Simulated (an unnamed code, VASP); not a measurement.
## One calculation of EuO, two programs

The input POSCAR:

```
EuO
1.0
    0.0000000000      2.5570433433      2.5570433433
    2.5570433433      0.0000000000      2.5570433433
    2.5570433433      2.5570433433      0.0000000000
Eu O
1 1
Direct
    0.0000000000      0.0000000000      0.0000000000
    0.5000000000      0.5000000000      0.5000000000
```

INCAR.step1

```
SYSTEM = EuO
PREC = Accurate
ENCUT = 800
ISMEAR = 0
SIGMA = 0.05
LREAL = .FALSE.
LASPH = .TRUE.
NELM = 200
ISPIN = 2
MAGMOM = 7.34 0
LMAXMIX = 6
NBANDS = 22
GGA = PE
ALGO = Normal
EDIFF = 1E-5
LWAVE = .TRUE.
LCHARG = .FALSE.
GGA_COMPAT = .FALSE.
```

File INCAR.step2:

```
SYSTEM = EuO
PREC = Accurate
ENCUT = 800
EDIFF = 1E-6
ISMEAR = 0
SIGMA = 0.05
LREAL = .FALSE.
LASPH = .TRUE.
NELM = 200
ALGO = Normal
ISIF = 2
LWAVE = .FALSE.
LCHARG = .FALSE.
ISPIN = 2
MAGMOM = 7.34 0
LORBIT = 11
LMAXMIX = 6
METAGGA = R2SCAN
LMIXTAU = .TRUE.
NBANDS = 22
ISTART = 1
GGA_COMPAT = .FALSE.
```

Contents of KPOINTS:

```
Automatic mesh
0
G
  12 12 12
  0 0 0
```

Input for the unnamed code:

```yaml
crystal:
  lattice:
    - [0.0, 2.5570433433, 2.5570433433]
    - [2.5570433433, 0.0, 2.5570433433]
    - [2.5570433433, 2.5570433433, 0.0]
  atoms:
    - { symbol: Eu, position: [0.0, 0.0, 0.0], spin: 7.34 }
    - { symbol: O, position: [0.5, 0.5, 0.5] }
basis:
  ecutwfc: 500
  ecutrho_ratio: 4
kpoints:
  mp_grid: { grid: [12, 12, 12] }
hamiltonian:
  xc: r2scan
scf:
  occupations: { method: gaussian, width: 0.05 }
output:
  forces: true
  stress: true
  eigenvalues: true
  populations: true
magnetization:
  spin_polarized: true
```

Alike in both runs: task single point; functional r2SCAN; k mesh 12 × 12 × 12; occupations gaussian, width 0.05 eV; collinear spin.

|  | VASP | unnamed code |
| --- | --- | --- |
| version | VASP 6.6.1 | unnamed code |
| potentials or method | VASP PAW PBE potentials, release 64 (Eu, O) | scalar-relativistic, plane waves, PAW |
| plane-wave cutoff (eV) | 800 | 500 |
| valence electrons in the cell | 23 | 23 |

VASP gave:

* gap on the k mesh at the Fermi level (eV): none
* pressure (GPa): -4.0
* net moment per atom (μB): 3.50
* size of the moment on the site where the two differ most (μB): 6.54

Question: Estimate the unnamed code's values.

Answer: gap on the k mesh at the Fermi level (eV): none; pressure (GPa): -3.7; net moment per atom (μB): 3.50; size of the moment on the site where the two differ most (μB): 6.68.

VASP's potentials were made for PBE, not for r2SCAN. Site moments also hang on the region over which each program counts them. A gap of «none» marks a metal or a gap that the smearing closes. With one functional, cell and mesh, what is left measures potentials, basis and numerics. The unnamed code's warnings: given moment on shells, stability check not made.

Spin-orbit coupling is off throughout.

Cost of the runs:

- unnamed code: 13 s of wall time on 2 threads of an Intel Xeon at 2.7 GHz, started by `dft run input.yaml --threads 2 --pin off --max-ram 5120MiB --backend cpu --events-out ev --progress --plain --runs-dir out`.

Each time is that of a single run on a host shared with other jobs, which can slow it. A run may also have computed things that aren't shown. The unnamed code was a development build. These times show the scale of the cost.
